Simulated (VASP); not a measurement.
Wanted: the native input for a VASP 6.6.1 run.

```yaml
Task: single point
Functional: r2SCAN
Potentials_or_basis: VASP PAW PBE potentials, release 64 (Al, Ga_d, N)
Cutoff: 520 eV
k_mesh: 6 × 8 × 4
Occupations: gaussian, width 0.05 eV
Spin: no spin polarisation
Dipole_correction: no
Further_INCAR_settings: ALGO = Normal; EDIFF = 1e-06; NBANDS = 41
```

The system is AlGa3N4.

```xyz
8
Lattice="5.1389 0.0000 0.0000 0.0000 3.1634 0.0000 -0.0037 0.0000 5.4770" Properties=species:S:1:pos:R:3 pbc="T T T"
Al    0.0005    1.5817    3.6548
Ga    2.5640    1.5817    1.8351
Ga    2.5625    0.0000    4.5539
Ga    5.4558   -0.3182    0.9102
N     0.6124    1.5817    1.8655
N     0.5999    0.0000    4.5236
N     3.1867    0.0000    0.9103
N     3.2440    1.5817    3.6546
```

This cell differs from its parent crystal: atom 4 (Ga) moved +0.450 Å along Cartesian [1 -1 0].

These files were run (other wordings do the same):

POSCAR

```
AlGa3N4
1.0
    5.1389202027      0.0000000000      0.0000171871
    0.0000000000      3.1634143065      0.0000000000
   -0.0036943801      0.0000000000      5.4769945785
Al Ga N
1 3 4
Direct
    0.0005828856      0.5000000000      0.6672982355
    0.4991712867      0.5000000000      0.3350606990
    0.4992511921      0.0000000000      0.8314570702
    1.0617802412     -0.1005869041      0.1661911907
    0.1194130437      0.5000000000      0.3406010341
    0.1173310430      0.0000000000      0.8259310374
    0.6202395493      0.0000000000      0.1661937142
    0.6317500118      0.5000000000      0.6672678245
```

INCAR.step1

```
PREC = Accurate
ENCUT = 520
ISMEAR = 0
SIGMA = 0.05
LREAL = False
LASPH = True
NELM = 100
NBANDS = 41
GGA = PE
ALGO = Normal
EDIFF = 1E-4
LWAVE = True
LCHARG = False
```

INCAR.step2

```
PREC = Accurate
ENCUT = 520
EDIFF = 1E-6
ISMEAR = 0
SIGMA = 0.05
LREAL = False
LASPH = True
NELM = 100
ALGO = Normal
ISIF = 2
LWAVE = False
LCHARG = False
METAGGA = R2SCAN
LMIXTAU = True
NBANDS = 41
ISTART = 1
```

KPOINTS

```
regular mesh
0
Gamma
  6 8 4
```

Potentials or basis: VASP PAW PBE potentials, release 64 (Al, Ga_d, N).

Run with:

```sh
$ cat potpaw_PBE.64/Al/POTCAR potpaw_PBE.64/Ga_d/POTCAR potpaw_PBE.64/N/POTCAR > POTCAR
$ cp INCAR.step1 INCAR
$ mpirun -np 1 vasp_std > vasp.out
$ cp INCAR.step2 INCAR
$ mpirun -np 1 vasp_std > vasp.out
```

It gave:

| Quantity | Value |
| --- | --- |
| Pressure | 7.7 GPa |
| Largest force | 10.225 eV/Å |
| Band gap on the k mesh | 2.63 eV |

Caveat: the cell differs from its parent crystal (atom 4 (Ga) moved +0.450 Å along Cartesian [1 -1 0]); the stress differs along the axes, from 1 to 13 GPa; the PAW data sets were made with another functional, which shifts forces and pressure a little.

Wall time 17 min on 1 thread of Intel(R) Xeon(R) Platinum 8488C (Sapphire Rapids), on a shared host, peak memory 0.4 GiB.
